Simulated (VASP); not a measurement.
A run of VASP 6.6.1 is set up as follows.

Contents of INCAR:

```
SYSTEM = Zr
ALGO = Normal
EDIFF = 1E-6
ENCUT = 500
GGA = PS
GGA_COMPAT = .False.
ISIF = 2
ISMEAR = 0
LASPH = .True.
LCHARG = .False.
LREAL = .False.
LWAVE = .False.
NBANDS = 12
NELM = 120
PREC = Accurate
SIGMA = 0.1
```

File KPOINTS:

```
k-points
0
Gamma
  16 16 16
  0 0 0
```

Contents of POSCAR:

```
Zr
1.0
   -1.8467611000      1.8467611000      1.8467611000
    1.8467611000     -1.8467611000      1.8467611000
    1.8467611000      1.8467611000     -1.8467611000
Zr
1
Direct
    0.0000000000      0.0000000000      0.0000000000
```

Potentials or basis: VASP PAW PBE potentials, release 64 (Zr_sv).

Command:

```console
$ cat potpaw_PBE.64/Zr_sv/POTCAR > POTCAR
$ mpirun -np 1 vasp_std > vasp.out
```

(1) What does it give for the pressure?

(2) Predict the band gap on the k mesh.

Results:

(1) -10.6 GPa.

(2) zero (bands 6 and 7 overlap by 1.72 eV).

Caveat: the cell differs from its parent crystal (strained); the cell stands under tension; the PAW data sets were made with another functional, which shifts forces and pressure a little.

Run time: the PBEsol single point behind this took 36 s of wall time on one MPI rank of Intel Xeon 8259CL. The host was shared with other jobs, which can slow a run.
